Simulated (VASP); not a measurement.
# MnO (Cm) in VASP: settings compared

MnO is run at these levels: r2SCAN, LDA; tasks: single point.

Everything below comes from runs of VASP 6.6.1. Logs are shortened: lines on timing, memory, paths and dates and some standing lists are left out, and cuts for length are marked.

### Step 1. The cell of the first run

It takes space group Cm (No. 8, monoclinic). The conventional cell has a = 5.982 Å, b = 3.457 Å, c = 3.463 Å, α = 90.00°, β = 125.23°, γ = 90.00°. Within 2.8 Å of Mn (site symmetry m) lie 4 O at 2.12 Å. Within 2.8 Å of O (site symmetry m) lie 4 Mn at 2.12 Å.

### Step 2. Single point, r2SCAN, collinear spin, ferromagnetic start

POSCAR reads:

```
MnO
1.0
    2.9909715306     -1.7283524491      0.0000000000
    2.9909715306      1.7283524491      0.0000000000
   -1.9977723729      0.0000000000      2.8289211086
Mn O
1 1
Direct
    0.5001990000      0.5001990000      0.5006650000
    0.7498025000      0.7498025000      0.2493360000
```

INCAR.step1 reads:

```
PREC     = Accurate       # precision mode
ENCUT    = 520            # plane-wave cutoff, eV
ISMEAR   = -1             # smearing method
SIGMA    = 0.05           # smearing width, eV
LREAL    = F              # projectors in reciprocal space
LASPH    = T              # aspherical terms in the spheres
NELM     = 150            # most SCF steps
ISPIN    = 2              # spin polarisation
MAGMOM   = 4 0            # initial moments
LMAXMIX  = 4              # l up to which the mixer works
NBANDS   = 20             # bands
GGA      = PE             # functional
ALGO     = Normal         # electronic algorithm
EDIFF    = 1E-4           # SCF threshold, eV
LWAVE    = T              # write WAVECAR
LCHARG   = F              # write CHGCAR
```

INCAR.step2 reads:

```
PREC     = Accurate       # precision mode
ENCUT    = 520            # plane-wave cutoff, eV
EDIFF    = 1E-7           # SCF threshold, eV
ISMEAR   = -1             # smearing method
SIGMA    = 0.05           # smearing width, eV
LREAL    = F              # projectors in reciprocal space
LASPH    = T              # aspherical terms in the spheres
NELM     = 150            # most SCF steps
ALGO     = Normal         # electronic algorithm
ISIF     = 2              # what is computed and relaxed
LWAVE    = F              # write WAVECAR
LCHARG   = F              # write CHGCAR
ISPIN    = 2              # spin polarisation
MAGMOM   = 4 0            # initial moments
LORBIT   = 11             # projections on sites
LMAXMIX  = 4              # l up to which the mixer works
METAGGA  = R2SCAN         # meta-GGA
LMIXTAU  = T            
NBANDS   = 20             # bands
ISTART   = 1
```

KPOINTS reads:

```
regular mesh
0
Gamma
  9 9 9
```

Potentials or basis: VASP PAW PBE potentials, release 64 (Mn_pv, O).

Started as:

```
$ cat potpaw_PBE.64/Mn_pv/POTCAR potpaw_PBE.64/O/POTCAR > POTCAR
$ cp INCAR.step1 INCAR
$ mpirun -np 1 vasp_std > vasp.out
$ cp INCAR.step2 INCAR
$ mpirun -np 1 vasp_std > vasp.out
```

OUTCAR:

```text
PREC = Accurate
   ENCUT = 520
   EDIFF = 1E-7
   ISMEAR = -1
   LREAL = F
   LASPH = T
   NELM = 150
   ISIF = 2
   ISPIN = 2
   LORBIT = 11
   METAGGA = R2SCAN
   ISTART = 1

 ion  position               nearest neighbor table
   1  0.500  0.500  0.501-   2 2.12   2 2.12   2 2.12   2 2.12
   2  0.750  0.750  0.249-   1 2.12   1 2.12   1 2.12   1 2.12

  LATTYP: Found a base centered monoclinic cell.
 ALAT       =     5.9819430612
 B/A-ratio  =     0.5778565364
 C/A-ratio  =     0.5789455757
 COS(beta)  =    -0.5768541066

  Lattice vectors:

 A1 = (   2.9909715306,  -1.7283524491,   0.0000000000)
 A2 = (   2.9909715306,   1.7283524491,   0.0000000000)
 A3 = (  -1.9977723729,   0.0000000000,   2.8289211086)

Analysis of symmetry for initial positions (statically):
=====================================================================
 Subroutine PRICEL returns:
 Original cell was already a primitive cell.

 Routine SETGRP: Setting up the symmetry group for a
 base centered monoclinic supercell.

 Subroutine GETGRP returns: Found  2 space group operations
 (whereof  2 operations were pure point group operations)
 out of a pool of  4 trial point group operations.

The static configuration has the point symmetry C_1h.

Analysis of symmetry for dynamics (positions and initial velocities):
=====================================================================
 Subroutine PRICEL returns:
 Original cell was already a primitive cell.

 Routine SETGRP: Setting up the symmetry group for a
 base centered monoclinic supercell.

 Subroutine GETGRP returns: Found  2 space group operations
 (whereof  2 operations were pure point group operations)
 out of a pool of  4 trial point group operations.

The dynamic configuration has the point symmetry C_1h.

Analysis of structural, dynamic, and magnetic symmetry:
=====================================================================
 Subroutine PRICEL returns:
 Original cell was already a primitive cell.

 Routine SETGRP: Setting up the symmetry group for a
 base centered monoclinic supercell.

 Subroutine GETGRP returns: Found  2 space group operations
 (whereof  2 operations were pure point group operations)
 out of a pool of  4 trial point group operations.

The overall configuration has the point symmetry C_1h.

 Subroutine INISYM returns: Found  2 space group operations
 (whereof  2 operations are pure point group operations),
[... 114 lines left out ...]
   IMIX   =      4    mixing-type and parameters
     AMIX     =   0.40;   BMIX     =  1.00
     AMIX_MAG =   1.60;   BMIX_MAG =  1.00
  volume/ion in A,a.u.               =      14.62        98.69
  Fermi-wavevector in a.u.,A,eV,Ry     =   1.417841  2.679331 27.351429  2.010273
  Thomas-Fermi vector in A             =   2.539029
   LORBIT       =     11    0 simple, 1 ext, 2 COOP (PROOUT), +10 PAW based schemes
   METAGGA = R2SCAN    functional components
   LHFCALC =     F    Hartree Fock is set to
   AEXX    =    0.0000 exact exchange contribution
   IVDW    =     0    specifies the selected vdW correction
   LEPSILON=     F    determine dielectric tensor
   LRPA    =     F    only Hartree local field effects (RPA)
 spin polarized calculation
  energy-cutoff  :      520.00
  volume of cell :       29.25
 maximum number of plane-waves:       803
 NGX is ok and might be reduce to    28
   NGX = 13   NGY = 13   NGZ = 13

 number of electron      19.0000002 magnetization       5.0000000

 Free energy of the ion-electron system (eV)
  ---------------------------------------------------
  ext. energy  EPLUGINS =         0.00000000
  ---------------------------------------------------
  free energy    TOTEN  =       -24.33263034 eV

  energy without entropy =      -24.33197938  energy(sigma->0) =      -24.33230486

 E-fermi :   4.3175     XC(G=0): -10.6894

 val. band max:        4.2451086256   @ k =   0.0000   0.0000   0.0000
 cond. band min:       4.4304144309   @ k =  -0.1111  -0.1111   0.1111
 fundamental gap:      0.1853058054
 Fermi energy:         4.3175375782

 spin component 1

 k-point     1 :       0.0000    0.0000    0.0000
  band No.  band energies     occupation
      1     -48.1235      1.00000
      2     -48.1230      1.00000
      3     -48.1221      1.00000
      4     -15.6893      1.00000
      5      -1.3646      1.00000
      6      -1.3535      1.00000
[... 541 lines left out ...]
     19      26.2651      0.00000
     20      29.3023      0.00000

 [... further k-points ...]

 spin component 2

 k-point     1 :       0.0000    0.0000    0.0000
  band No.  band energies     occupation
      1     -41.7997      1.00000
      2     -41.7991      1.00000
      3     -41.7977      1.00000
      4     -15.2799      1.00000
      5       0.2114      1.00000
      6       0.2258      1.00000
[... 541 lines left out ...]
     19      26.8496      0.00000
     20      30.5484      0.00000

 [... further k-points ...]

------------------------ aborting loop because EDIFF is reached ----------------------------------------

  FORCE on cell =-STRESS in cart. coord.  units (eV):
  Direction    XX          YY          ZZ          XY          YZ          ZX
  --------------------------------------------------------------------------------------
  -------------------------------------------------------------------------------------
  Total       -1.4156351     -1.4164168     -1.4558640      0.0000000      0.0000000      0.0052267
  in kB      -77.5472671    -77.5900838    -79.7509681      0.0000000      0.0000000      0.2863154
  external PRESSURE =     -78.2961063 kB  Pullay stress =       0.0000000 kB

 VOLUME and BASIS-vectors are now :
 -----------------------------------------------------------------------------
  energy-cutoff  :      520.00
  volume of cell :       29.25
      direct lattice vectors                 reciprocal lattice vectors
     2.990971531 -1.728352449  0.000000000     0.167169762 -0.289292847  0.118054594
     2.990971531  1.728352449  0.000000000     0.167169762  0.289292847  0.118054594
    -1.997772373  0.000000000  2.828921109     0.000000000  0.000000000  0.353491653

 POSITION                                       TOTAL-FORCE (eV/Angst)
 -----------------------------------------------------------------------------------
      1.99195      0.00000      1.41634         0.001475      0.000000     -0.001208
      3.98716      0.00000      0.70535        -0.001475      0.000000      0.001208
 -----------------------------------------------------------------------------------
    total drift:                                0.000039     -0.000000      0.001330

  FREE ENERGIE OF THE ION-ELECTRON SYSTEM (eV)
  ---------------------------------------------------
  free  energy   TOTEN  =       -24.3326303431 eV

  energy  without entropy=      -24.3319793768  energy(sigma->0) =      -24.33230486

 total charge

# of ion       s       p       d       tot
------------------------------------------
    1        0.225   6.183   4.907  11.316
    2        1.554   3.450   0.000   5.004
--------------------------------------------------
tot          1.779   9.633   4.907  16.320

 magnetization (x)

# of ion       s       p       d       tot
------------------------------------------
    1        0.032   0.048   4.435   4.515
    2        0.019   0.143   0.000   0.162
--------------------------------------------------
tot          0.051   0.191   4.435   4.677
```

OUTCAR.step1:

```text
PREC = Accurate
   ENCUT = 520
   ISMEAR = -1
   LREAL = F
   LASPH = T
   NELM = 150
[... 1347 lines left out ...]
 -----------------------------------------------------------------------------------
      1.99195      0.00000      1.41634         0.001131      0.000000     -0.000953
      3.98716      0.00000      0.70535        -0.001131      0.000000      0.000953
 -----------------------------------------------------------------------------------
    total drift:                               -0.000021      0.000000      0.000192

  FREE ENERGIE OF THE ION-ELECTRON SYSTEM (eV)
  ---------------------------------------------------
  free  energy   TOTEN  =       -16.3893227214 eV

  energy  without entropy=      -16.3876354704  energy(sigma->0) =      -16.38847910
```

OSZICAR.step1:

```text
N       E                     dE             d eps       ncg     rms          rms(c)
DAV:   1     0.173182695925E+03    0.17318E+03   -0.10758E+04 16424   0.106E+03
DAV:   2    -0.942265643505E+01   -0.18261E+03   -0.17018E+03 16808   0.314E+02
DAV:   3    -0.190990546019E+02   -0.96764E+01   -0.95638E+01 18528   0.791E+01
DAV:   4    -0.191821845062E+02   -0.83130E-01   -0.83113E-01 18336   0.770E+00
DAV:   5    -0.191830937643E+02   -0.90926E-03   -0.90924E-03 18532   0.797E-01    0.145E+01
DAV:   6    -0.168499867528E+02    0.23331E+01   -0.13952E+01 21660   0.377E+01    0.144E+01
DAV:   7    -0.164054070058E+02    0.44458E+00   -0.19251E+00 17912   0.199E+01    0.803E+00
DAV:   8    -0.164035438062E+02    0.18632E-02   -0.22111E-01 18380   0.318E+00    0.447E+00
DAV:   9    -0.163883499698E+02    0.15194E-01   -0.54176E-02 16920   0.219E+00    0.801E-01
DAV:  10    -0.163887593533E+02   -0.40938E-03   -0.93376E-03 17348   0.921E-01    0.213E-01
DAV:  11    -0.163891660258E+02   -0.40667E-03   -0.18689E-03 18392   0.363E-01    0.109E-01
DAV:  12    -0.163892780858E+02   -0.11206E-03   -0.78262E-05 15720   0.104E-01    0.428E-02
DAV:  13    -0.163893227214E+02   -0.44636E-04   -0.39761E-05 14140   0.493E-02
   1 F= -.16389323E+02 E0= -.16388479E+02  d E =-.168725E-02  mag=     4.9990
```

It took 9.7 min on 1 thread of Intel Xeon 6975P-C (Granite Rapids), shared host; peak memory 0.31 GiB.

What came out:

- Free energy: -24.3326 eV
- Pressure: -7.8 GPa
- Net moment: 5.00 μB per cell
- Site moments: Mn +4.51; O +0.16 μB
- Valence electrons inside the program's atomic spheres: Mn 11.32; O 5.00

Levels at points of the mesh, in eV from the Fermi level:
Spin up:
```tsv
k point	band 9	band 10	band 11	band 12	band 13	band 14	band 15	band 16
(0.00, 0.00, 0.00)	-2.87	-0.95	-0.08	-0.08	-0.07	12.44	12.51	12.51
```
Spin down:
```csv
k point,band 5,band 6,band 7,band 8,band 9,band 10
"(0.00, 0.00, 0.00)",-4.11,-4.09,-4.09,0.60,2.93,2.94
```

Caveat: the cell stands under tension; the PAW data sets were made with another functional, which shifts forces and pressure a little; a cell with one magnetic atom can't hold antiferromagnetic order, which such compounds often take; semilocal functionals often make such compounds metallic where correlation or magnetic order opens a gap, which also shifts bond lengths.

### Step 3. Single point, r2SCAN, collinear spin, ferromagnetic start

This run uses another cell than the first one, of 14.91 Å³/atom.

POSCAR reads:

```
MnO
1.0
    3.0103939679     -1.7395758314      0.0000000000
    3.0103939679      1.7395758314      0.0000000000
   -2.0107452843      0.0000000000      2.8472912409
Mn O
1 1
Direct
    0.5001990000      0.5001990000      0.5006650000
    0.7498025000      0.7498025000      0.2493360000
```

INCAR.step1 reads:

```
ALGO = Normal
EDIFF = 1E-4
ENCUT = 520
GGA = PE
ISMEAR = -1
ISPIN = 2
LASPH = T
LCHARG = F
LMAXMIX = 4
LREAL = F
LWAVE = T
MAGMOM = 4 0
NBANDS = 20
NELM = 150
PREC = Accurate
SIGMA = 0.05
```

INCAR.step2 reads:

```
ALGO = Normal
EDIFF = 1E-6
ENCUT = 520
ISIF = 2
ISMEAR = -1
ISPIN = 2
ISTART = 1
LASPH = T
LCHARG = T
LELF = T
LMAXMIX = 4
LMIXTAU = T
LORBIT = 11
LREAL = F
LVHAR = T
LWAVE = F
MAGMOM = 4 0
METAGGA = R2SCAN
NBANDS = 20
NELM = 150
PREC = Accurate
SIGMA = 0.05
```

KPOINTS reads:

```
k-points
0
Gamma
  9 9 9
```

Potentials or basis: VASP PAW PBE potentials, release 64 (Mn_pv, O).

Started as:

```
$ cat potpaw_PBE.64/Mn_pv/POTCAR potpaw_PBE.64/O/POTCAR > POTCAR
$ cp INCAR.step1 INCAR
$ mpirun -np 1 vasp_std > vasp.out
$ cp INCAR.step2 INCAR
$ mpirun -np 1 vasp_std > vasp.out
```

Wall time 11 min (1 thread of Intel Xeon 6975P-C (Granite Rapids), shared host); peak memory 0.32 GiB.

Results (log left out):

```
Free energy                                           : -24.3017 eV
Pressure                                              : -9.5 GPa
Net moment                                            : 5.00 μB per cell
Site moments                                          : Mn +4.52; O +0.16 μB
Valence electrons inside the program's atomic spheres : Mn 11.30; O 5.00
```

Forces in eV/Å, atoms in the order of the input:
```
Mn   0.001  0.000 -0.003
O   -0.001  0.000  0.003
```

Stress tensor (GPa, compression positive):
```
-9.45  0.00  0.03
 0.00 -9.46  0.00
 0.03  0.00 -9.67
```

Levels at points of the mesh, in eV from the Fermi level:
Spin up:
| k point | band 8 | band 9 | band 10 | band 11 | band 12 | band 13 | band 14 | band 15 | band 16 | band 17 |
| --- | --- | --- | --- | --- | --- | --- | --- | --- | --- | --- |
| (0.00, 0.00, 0.00) | -2.84 | -2.84 | -0.91 | -0.09 | -0.09 | -0.08 | 12.35 | 12.41 | 12.41 | 17.24 |
Spin down:
| k point | band 5 | band 6 | band 7 | band 8 | band 9 | band 10 |
| --- | --- | --- | --- | --- | --- | --- |
| (0.00, 0.00, 0.00) | -3.97 | -3.95 | -3.95 | 0.62 | 2.98 | 2.98 |

Caveat: the cell stands under tension; the PAW data sets were made with another functional, which shifts forces and pressure a little; a cell with one magnetic atom can't hold antiferromagnetic order, which such compounds often take; semilocal functionals often make such compounds metallic where correlation or magnetic order opens a gap, which also shifts bond lengths.

### Step 4. Single point, LDA, collinear spin, ferromagnetic start (14.62 Å³/atom)

INCAR reads:

```
SYSTEM = MnO
PREC = Accurate
ENCUT = 520
EDIFF = 1E-7
ISMEAR = -1
SIGMA = 0.05
LREAL = .FALSE.
LASPH = .TRUE.
NELM = 150
ALGO = Normal
ISIF = 2
LWAVE = .FALSE.
LCHARG = .TRUE.
ISPIN = 2
MAGMOM = 4 0
LORBIT = 11
LMAXMIX = 4
LELF = .TRUE.
LVHAR = .TRUE.
NBANDS = 20
```

KPOINTS reads:

```
Automatic mesh
0
G
  9 9 9
  0 0 0
```

POSCAR reads:

```
MnO
1.0
    2.9909715306     -1.7283524491      0.0000000000
    2.9909715306      1.7283524491      0.0000000000
   -1.9977723729      0.0000000000      2.8289211086
Mn O
1 1
Direct
    0.5001990000      0.5001990000      0.5006650000
    0.7498025000      0.7498025000      0.2493360000
```

Potentials or basis: VASP PAW LDA potentials, release 64 (Mn_pv, O).

Started as:

```
$ cat potpaw_LDA.64/Mn_pv/POTCAR potpaw_LDA.64/O/POTCAR > POTCAR
$ mpirun -np 1 vasp_std > vasp.out
```

Wall time 4.4 min (1 thread of Intel Xeon Platinum 8259CL at 2.50GHz (Skylake/Cascade Lake), shared host); peak memory 0.28 GiB.

It converged, with:

| Item | Value |
| --- | --- |
| Free energy | -17.2669 eV |
| Pressure | -14.4 GPa |
| Largest force | 0.004 eV/Å |
| Band gap on the k mesh | zero (filled and empty bands overlap) |
| Net moment | 4.97 μB per cell |
| Site moments | Mn +4.38; O +0.20 μB |
| Valence electrons inside the program's atomic spheres | Mn 11.34; O 4.93 |

Forces in eV/Å, atoms in the order of the input:
```
Mn   0.001  0.000 -0.003
O   -0.001  0.000  0.003
```

Stress tensor (GPa, compression positive):
```
-14.30   0.00   0.03
  0.00 -14.32   0.00
  0.03   0.00 -14.53
```

Levels at points of the mesh, in eV from the Fermi level:
Spin up:
| k point | band 8 | band 9 | band 10 | band 11 | band 12 | band 13 | band 14 | band 15 | band 16 | band 17 |
| --- | --- | --- | --- | --- | --- | --- | --- | --- | --- | --- |
| (0.00, 0.00, 0.00) | -2.52 | -2.52 | -1.31 | 0.05 | 0.05 | 0.06 | 11.50 | 11.57 | 11.57 | 16.54 |
Spin down:
```tsv
k point	band 3	band 4	band 5	band 6	band 7	band 8	band 9	band 10	band 11	band 12
(0.00, 0.00, 0.00)	-45.51	-18.42	-4.33	-4.31	-4.31	-0.26	1.28	1.28	3.07	3.07
```

Caveat: the cell stands under tension; a cell with one magnetic atom can't hold antiferromagnetic order, which such compounds often take; semilocal functionals often make such compounds metallic where correlation or magnetic order opens a gap, which also shifts bond lengths.

### Step 5. Summary

| level | potentials or basis | cell | pressure (GPa) | moment (μB) |
| --- | --- | --- | --- | --- |
| r2SCAN | VASP PAW PBE potentials, release 64 (Mn_pv, O) | a = 3.454, b = 3.454, c = 3.463 Å, angles 120.0, 120.0, 60.0°, 2 atoms | -7.8 | 5.00 |
| r2SCAN | VASP PAW PBE potentials, release 64 (Mn_pv, O) | a = 3.477, b = 3.477, c = 3.486 Å, angles 120.0, 120.0, 60.0°, 2 atoms | -9.5 | 5.00 |
| LDA | VASP PAW LDA potentials, release 64 (Mn_pv, O) | a = 3.454, b = 3.454, c = 3.463 Å, angles 120.0, 120.0, 60.0°, 2 atoms | -14.4 | 4.97 |

Alike in all rows: task single point; spin collinear, ferromagnetic start; k mesh 9 × 9 × 9; cutoff (eV) 520; smearing fermi-dirac 0.05 eV.

Caveats: the cell stands under tension; a cell with one magnetic atom can't hold antiferromagnetic order, which such compounds often take; semilocal functionals often make such compounds metallic where correlation or magnetic order opens a gap, which also shifts bond lengths; the PAW data sets were made with another functional, which shifts forces and pressure a little (at least some runs).

Total energies depend on the potentials used, so only differences within one code and one set of settings carry meaning.
